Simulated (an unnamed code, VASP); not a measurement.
FeCo in VASP and in the unnamed code

The input INCAR:

```
ALGO     = Normal         # electronic algorithm
EDIFF    = 1E-6           # SCF threshold, eV
ENCUT    = 600            # plane-wave cutoff, eV
GGA      = PE             # functional
GGA_COMPAT= False        
ISIF     = 2              # what is computed and relaxed
ISMEAR   = 0              # smearing method
LASPH    = True           # aspherical terms in the spheres
LCHARG   = True           # write CHGCAR
LELF     = True           # ELF
LREAL    = False          # projectors in reciprocal space
LVHAR    = True         
LWAVE    = False          # write WAVECAR
NBANDS   = 16             # bands
NELM     = 120            # most SCF steps
PREC     = Accurate       # precision mode
SIGMA    = 0.05           # smearing width, eV
```

The input KPOINTS:

```
k-points
0
Gamma
  16 16 16
```

Contents of POSCAR:

```
FeCo
1.0
    2.8455196141      0.0000000000      0.0000000000
    0.0000000000      2.8455196141      0.0000000000
    0.0000000000      0.0000000000      2.8455196141
Fe Co
1 1
Direct
    0.5000000000      0.5000000000      0.5000000000
    0.0000000000      0.0000000000      0.0000000000
```

Input for the unnamed code:

```yaml
crystal:
  lattice:
    - [2.8455196141, 0.0, 0.0]
    - [0.0, 2.8455196141, 0.0]
    - [0.0, 0.0, 2.8455196141]
  atoms:
    - { symbol: Fe, position: [0.5, 0.5, 0.5] }
    - { symbol: Co, position: [0.0, 0.0, 0.0] }
basis:
  ecutwfc: 420
  ecutrho_ratio: 4
kpoints:
  mp_grid: { grid: [16, 16, 16] }
hamiltonian:
  xc: pbe
scf:
  occupations: { method: gaussian, width: 0.05 }
output:
  forces: true
  stress: true
  eigenvalues: true
```

Alike in both runs: task single point; functional PBE; k mesh 16 × 16 × 16; occupations gaussian, width 0.05 eV; no spin polarisation.

|  | VASP | unnamed code |
| --- | --- | --- |
| version | VASP 6.6.1 | unnamed code |
| potentials or method | VASP PAW PBE potentials, release 64 (Fe, Co) | scalar-relativistic, plane waves, PAW |
| plane-wave cutoff (eV) | 600 | 420 |
| valence electrons in the cell | 17 | 33 |

|  | VASP | unnamed code | unnamed code less VASP |
| --- | --- | --- | --- |
| gap on the k mesh at the Fermi level (eV) | none | none | - |
| pressure (GPa) | -19.0 | -18.8 | +0.28 |

A gap of «none» marks a metal or a gap that the smearing closes. VASP's potentials hold 17 valence electrons a cell and the unnamed code's 33, so a difference there can come from the potentials and not from the codes.

Run times:

- unnamed code: 1.7 s of wall time on 2 threads of an Arm Neoverse V2, started by `dft run input.yaml --threads 2 --pin off --max-ram 5120MiB --backend cpu --events-out ev --progress --plain --runs-dir out`.

Each time is that of a single run on a host shared with other jobs, which can slow it. A run may also have computed things that aren't shown. The unnamed code was a development build. These times show the scale of the cost.
